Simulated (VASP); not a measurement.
# BN (P6_3mc) in VASP: a series of runs

BN is run at these levels: PBE+D3(BJ); tasks: single point.

Everything below comes from runs of VASP 6.6.1. Logs are shortened: lines on timing, memory, paths and dates and some standing lists are left out, and cuts for length are marked.

## (1) The cell of the first run

Symmetry: P6_3mc, No. 186, hexagonal system. Conventional cell: a = 2.540 Å, b = 2.540 Å, c = 4.200 Å, α = 90.00°, β = 90.00°, γ = 120.00°. B (site symmetry 3m) has 4 N at 1.55 to 1.58 Å within 2.1 Å. Within 2.1 Å of N (site symmetry 3m) lie 4 B at 1.55 to 1.58 Å.

## (2) Single point, PBE+D3(BJ)

File INCAR:

```
  ALGO = Normal
  EDIFF = 1E-6
  ENCUT = 600
  GGA = PE
  GGA_COMPAT = F
  ISIF = 2
  ISMEAR = 0
  IVDW = 12
  LASPH = T
  LCHARG = T
  LELF = T
  LREAL = F
  LVHAR = T
  LWAVE = F
  NBANDS = 16
  NELM = 120
  PREC = Accurate
  SIGMA = 0.1
```

File KPOINTS:

```
k-points
0
Gamma
  9 9 4
```

File POSCAR:

```
BN
1.0
    2.5400000000      0.0000000000      0.0000000000
   -1.2700000000      2.1997045000      0.0000000000
    0.0000000000      0.0000000000      4.2000000000
B N
2 2
Direct
    0.3333333000      0.6666667000      0.0000000000
    0.6666667000      0.3333333000      0.5000000000
    0.3333333000      0.6666667000      0.3770000000
    0.6666667000      0.3333333000      0.8770000000
```

Potentials or basis: VASP PAW PBE potentials, release 64 (B, N).

Run with:

```console
cat potpaw_PBE.64/B/POTCAR potpaw_PBE.64/N/POTCAR > POTCAR
mpirun -np 1 vasp_std > vasp.out
```

OUTCAR:

```text
EDIFF = 1E-6
   ENCUT = 600
   GGA = PE
   ISIF = 2
   ISMEAR = 0
   IVDW = 12
   LASPH = T
   LREAL = F
   NELM = 120
   PREC = Accurate
 IVDW          = 12

 ion  position               nearest neighbor table
   1  0.333  0.667  0.000-   4 1.55   4 1.55   4 1.55   3 1.58
   2  0.667  0.333  0.500-   3 1.55   3 1.55   3 1.55   4 1.58
   3  0.333  0.667  0.377-   2 1.55   2 1.55   2 1.55   1 1.58
   4  0.667  0.333  0.877-   1 1.55   1 1.55   1 1.55   2 1.58

  LATTYP: Found a hexagonal cell.
 ALAT       =     2.5400000000
 C/A-ratio  =     1.6535433071

  Lattice vectors:

 A1 = (   2.5400000000,   0.0000000000,   0.0000000000)
 A2 = (  -1.2700000000,   2.1997045000,   0.0000000000)
 A3 = (   0.0000000000,   0.0000000000,   4.2000000000)

Analysis of symmetry for initial positions (statically):
=====================================================================
 Subroutine PRICEL returns:
 Original cell was already a primitive cell.

 Routine SETGRP: Setting up the symmetry group for a
 hexagonal supercell.

 Subroutine GETGRP returns: Found 12 space group operations
 (whereof  6 operations were pure point group operations)
 out of a pool of 24 trial point group operations.

The static configuration has the point symmetry C_3v.
 The point group associated with its full space group is C_6v.

Analysis of symmetry for dynamics (positions and initial velocities):
=====================================================================
 Subroutine PRICEL returns:
 Original cell was already a primitive cell.

 Routine SETGRP: Setting up the symmetry group for a
 hexagonal supercell.

 Subroutine GETGRP returns: Found 12 space group operations
 (whereof  6 operations were pure point group operations)
 out of a pool of 24 trial point group operations.

The dynamic configuration has the point symmetry C_3v.
 The point group associated with its full space group is C_6v.

 Subroutine INISYM returns: Found 12 space group operations
 (whereof  6 operations are pure point group operations),
 and found     1 'primitive' translations

----------------------------------------------------------------------------------------

                                     Primitive cell

  volume of cell :      23.4664

  direct lattice vectors                    reciprocal lattice vectors
     2.540000000  0.000000000  0.000000000     0.393700787  0.227303258  0.000000000
    -1.270000000  2.199704500  0.000000000     0.000000000  0.454606516  0.000000000
     0.000000000  0.000000000  4.200000000     0.000000000  0.000000000  0.238095238

  length of vectors
     2.540000000  2.539999978  4.200000000     0.454606512  0.454606516  0.238095238

  position of ions in fractional coordinates (direct lattice)
     0.333333300  0.666666700  0.000000000
     0.666666700  0.333333300  0.500000000
     0.333333300  0.666666700  0.377000000
     0.666666700  0.333333300  0.877000000

  ion indices of the primitive-cell ions
   primitive index   ion index
                 1           1
                 2           2
                 3           3
                 4           4

----------------------------------------------------------------------------------------

 KPOINTS: k-points

Automatic generation of k-mesh.
 Grid dimensions read from file:
 generate k-points for:    9    9    4

 Generating k-lattice:

  Cartesian coordinates                     Fractional coordinates (reciprocal lattice)
     0.043744532  0.025255918  0.000000000     0.111111111  0.000000000  0.000000000
     0.000000000  0.050511835  0.000000000     0.000000000  0.111111111  0.000000000
     0.000000000  0.000000000  0.059523810     0.000000000  0.000000000  0.250000000

  Length of vectors
     0.050511835  0.050511835  0.059523810

  Shift w.r.t. Gamma in fractional coordinates (k-lattice)
     0.000000000  0.000000000  0.000000000

 Subroutine IBZKPT returns following result:
 ===========================================

 Found     36 irreducible k-points:

 Following reciprocal coordinates:
            Coordinates               Weight
  0.000000  0.000000  0.000000      1.000000
  0.111111  0.000000  0.000000      6.000000
  0.222222  0.000000  0.000000      6.000000
  0.333333  0.000000  0.000000      6.000000
  0.444444  0.000000  0.000000      6.000000
  0.111111  0.111111  0.000000      6.000000
[... 16 lines left out ...]
  0.333333  0.222222  0.250000     24.000000
  0.333333  0.333333  0.250000      4.000000
 [... further k-points ...]
   k-points           NKPTS =     36   k-points in BZ     NKDIM =     36   number of bands    NBANDS=     16
   number of dos      NEDOS =    301   number of ions     NIONS =      4
   total plane-waves  NPLWV =  14400
   dimension x,y,z NGX =    20 NGY =   20 NGZ =   36
   dimension x,y,z NGXF=    40 NGYF=   40 NGZF=   72
   ions per type =               2   2
   NGX,Y,Z   is equivalent  to a cutoff of  13.09, 13.09, 14.25 a.u.
   NGXF,Y,Z  is equivalent  to a cutoff of  26.18, 26.18, 28.50 a.u.
 SYSTEM =  unknown system
   PREC   = accura    normal or accurate (medium, high low for compatibility)
   ISTART =      0    job   : 0-new  1-cont  2-samecut
   ICHARG =      2    charge: 1-file 2-atom 10-const
   ISPIN  =      1    spin polarized calculation?
   LNONCOLLINEAR =      F non collinear calculations
   LSORBIT =      F    spin-orbit coupling
   LASPH  =      T    aspherical Exc in radial PAW
   ENCUT  =  600.0 eV  44.10 Ry    6.64 a.u.   5.07  5.07  8.39*2*pi/ulx,y,z
   NELM   =    120;   NELMIN=  2; NELMDL= -5     # of ELM steps
   EDIFF  = 0.1E-05   stopping-criterion for ELM
   LREAL  =      F    real-space projection
[... 7 lines left out ...]
   TEBEG  =    0.0;   TEEND  =   0.0 temperature during run
   PSTRESS=    0.0 pullay stress
   NELECT =      16.0000    total number of electrons
   NUPDOWN=      -1.0000    fix difference up-down
   EMIN   =  10.00;   EMAX   =-10.00  energy-range for DOS
   EFERMI =   0.00;   METHOD = LEGACY
   ISMEAR =     0;   SIGMA  =   0.10  broadening in eV -4-tet -1-fermi 0-gaus
   EFERMI_NEDOS =   21; number of points for ismear=-14 and -15
   IALGO  =     38    algorithm
   IMIX   =      4    mixing-type and parameters
     AMIX     =   0.40;   BMIX     =  1.00
     AMIX_MAG =   1.60;   BMIX_MAG =  1.00
  volume/ion in A,a.u.               =       5.87        39.59
  Fermi-wavevector in a.u.,A,eV,Ry     =   1.440895  2.722897 28.248127  2.076179
  Thomas-Fermi vector in A             =   2.559588
   LORBIT       =      0    0 simple, 1 ext, 2 COOP (PROOUT), +10 PAW based schemes
   GGA     = PE    functional components
   LHFCALC =     F    Hartree Fock is set to
   AEXX    =    0.0000 exact exchange contribution
   IVDW    =    12    specifies the selected vdW correction
   LEPSILON=     F    determine dielectric tensor
   LRPA    =     F    only Hartree local field effects (RPA)
 non-spin polarized calculation
 Gauss-broadening in eV      SIGMA  =   0.10
  energy-cutoff  :      600.00
  volume of cell :       23.47
 maximum number of plane-waves:       801
   NGX = 11   NGY = 11   NGZ = 17

 number of electron      16.0000002 magnetization

 Free energy of the ion-electron system (eV)
  ---------------------------------------------------
  ext. energy  EPLUGINS =         0.00000000
  ---------------------------------------------------
  free energy    TOTEN  =       -34.82771225 eV

  energy without entropy =      -34.82771225  energy(sigma->0) =      -34.82771225

 E-fermi :   8.1307     XC(G=0): -12.8458

 val. band max:        7.5935011771   @ k =   0.0000   0.0000   0.0000
 cond. band min:      12.9373721293   @ k =   0.3333   0.3333   0.0000
 fundamental gap:      5.3438709522
 Fermi energy:         8.1307109223

 k-point     1 :       0.0000    0.0000    0.0000
  band No.  band energies     occupation
      1     -12.8430      2.00000
      2      -8.6509      2.00000
      3      -3.3140      2.00000
      4       5.4788      2.00000
      5       5.4788      2.00000
      6       7.4802      2.00000
[... 8 lines left out ...]
     15      19.5750      0.00000
     16      23.9221      0.00000

 k-point     2 :       0.1111    0.0000    0.0000
  band No.  band energies     occupation
      1     -12.5735      2.00000
      2      -8.4457      2.00000
      3      -3.0458      2.00000
      4       4.3018      2.00000
      5       4.9969      2.00000
      6       6.6186      2.00000
[... 8 lines left out ...]
     15      20.3491      0.00000
     16      23.5062      0.00000

 k-point     3 :       0.2222    0.0000    0.0000
  band No.  band energies     occupation
      1     -11.7813      2.00000
      2      -7.8867      2.00000
      3      -2.2609      2.00000
      4       1.7984      2.00000
      5       4.0190      2.00000
      6       4.4397      2.00000
[... 8 lines left out ...]
     15      22.1853      0.00000
     16      22.8500      0.00000

 k-point     4 :       0.3333    0.0000    0.0000
  band No.  band energies     occupation
      1     -10.5344      2.00000
      2      -7.2424      2.00000
      3      -1.0626      2.00000
      4      -0.6139      2.00000
      5       2.0599      2.00000
      6       3.1450      2.00000
[... 8 lines left out ...]
     15      23.5043      0.00000
     16      24.1741      0.00000
[... 324 lines left out ...]
 k-point    22 :       0.2222    0.2222    0.2500
  band No.  band energies     occupation
      1      -9.5196      2.00000
      2      -7.5464      2.00000
      3      -0.9352      2.00000
      4       0.1666      2.00000
      5       1.6596      2.00000
      6       1.7974      2.00000
[... 8 lines left out ...]
     15      22.8767      0.00000
     16      23.8442      0.00000

 k-point    23 :       0.3333    0.2222    0.2500
  band No.  band energies     occupation
      1      -8.2608      2.00000
      2      -7.2174      2.00000
      3      -1.6548      2.00000
      4      -0.6821      2.00000
      5       0.4208      2.00000
      6       2.2439      2.00000
[... 8 lines left out ...]
     15      23.5291      0.00000
     16      24.3625      0.00000

 k-point    24 :       0.3333    0.3333    0.2500
  band No.  band energies     occupation
      1      -7.4294      2.00000
      2      -7.4294      2.00000
      3      -1.2856      2.00000
      4      -0.6233      2.00000
      5      -0.6233      2.00000
      6       1.2879      2.00000
[... 8 lines left out ...]
     15      24.1154      0.00000
     16      24.1154      0.00000

 [... further k-points ...]

------------------------ aborting loop because EDIFF is reached ----------------------------------------

 Edisp (eV)   -0.84248

 E8    (eV) :    -0.2491

  FORCE on cell =-STRESS in cart. coord.  units (eV):
  Direction    XX          YY          ZZ          XY          YZ          ZX
  --------------------------------------------------------------------------------------
  -------------------------------------------------------------------------------------
  Total       0.14851     0.14851     0.13043     0.00000     0.00000     0.00000
  in kB      10.13967    10.13967     8.90540     0.00000     0.00000     0.00000
  external pressure =        9.73 kB  Pullay stress =        0.00 kB

 VOLUME and BASIS-vectors are now :
 -----------------------------------------------------------------------------
  energy-cutoff  :      600.00
  volume of cell :       23.47
      direct lattice vectors                 reciprocal lattice vectors
     2.540000000  0.000000000  0.000000000     0.393700787  0.227303258  0.000000000
    -1.270000000  2.199704500  0.000000000     0.000000000  0.454606516  0.000000000
     0.000000000  0.000000000  4.200000000     0.000000000  0.000000000  0.238095238

 POSITION                                       TOTAL-FORCE (eV/Angst)
 -----------------------------------------------------------------------------------
     -0.00000      1.46647      0.00000         0.000000      0.000000      0.245822
      1.27000      0.73323      2.10000        -0.000000     -0.000000      0.245822
     -0.00000      1.46647      1.58340         0.000000      0.000000     -0.245822
      1.27000      0.73323      3.68340        -0.000000     -0.000000     -0.245822
 -----------------------------------------------------------------------------------
    total drift:                               -0.000079      0.000046     -0.000451

  FREE ENERGIE OF THE ION-ELECTRON SYSTEM (eV)
  ---------------------------------------------------
  free  energy   TOTEN  =       -35.6701939244 eV

  energy  without entropy=      -35.6701939244  energy(sigma->0) =      -35.67019392
```

Run time: 22 s. Hardware: 1 thread of Intel Xeon 8259CL, shared host; peak memory 0.16 GiB.

Results:

```
Free energy                : -35.6702 eV
Pressure                   : 1.0 GPa
Largest force              : 0.246 eV/Å
Band gap on the k mesh     : 5.34 eV (least direct gap 8.39 eV)
Dispersion energy per atom : -0.211 eV
```

Forces in eV/Å, atoms in the order of the input:
```
B    0.000  0.000  0.246
B    0.000  0.000  0.246
N    0.000  0.000 -0.246
N    0.000  0.000 -0.246
```

[end of part 1 of 2]
